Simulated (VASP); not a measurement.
Set up this calculation in VASP 6.6.1, as the native input.

| Property | Result |
| --- | --- |
| Task | single point |
| Functional | LDA |
| Potentials or basis | VASP PAW LDA potentials, release 64 (Nb_sv) |
| Cutoff | 500 eV |
| k mesh | 10 × 10 × 5 |
| Occupations | fermi-dirac, width 0.1 eV |
| Spin | no spin polarisation |
| Dipole correction | no |
| Further INCAR settings | ALGO = Normal; EDIFF = 1e-06; NBANDS = 20 |

The structure of Nb lies in POSCAR:

```
Nb
1.0
    2.7982349195      0.0000000000      0.0000000000
   -1.3991174597      2.4233425260      0.0000000000
    0.0000000000      0.0000000000      5.2026515367
Nb
2
Direct
    0.3333333333      0.6666666667      0.2500000000
    0.6666666667      0.3333333333      0.7500000000
```

This isn't the form of Nb at room conditions, which is bcc.

These files were run (other wordings do the same):

INCAR

```
ALGO = Normal
EDIFF = 1E-6
ENCUT = 500
GGA = CA
GGA_COMPAT = False
ISIF = 2
ISMEAR = -1
LASPH = True
LCHARG = False
LREAL = False
LWAVE = False
NBANDS = 20
NELM = 120
PREC = Accurate
SIGMA = 0.1
```

KPOINTS

```
k-points
0
Gamma
  10 10 5
```

Potentials or basis: VASP PAW LDA potentials, release 64 (Nb_sv).

Command:

```bash
$ cat potpaw_LDA.64/Nb_sv/POTCAR > POTCAR
$ mpirun -np 1 vasp_std > vasp.out
```

It gave:

| Property | Result |
| --- | --- |
| Pressure | -0.1 GPa |
| Band gap on the k mesh | zero (bands 13 and 14 overlap by 2.11 eV) |

It took 16 s on 1 thread of Intel Xeon 8481C (shared host), peak memory 0.14 GiB.
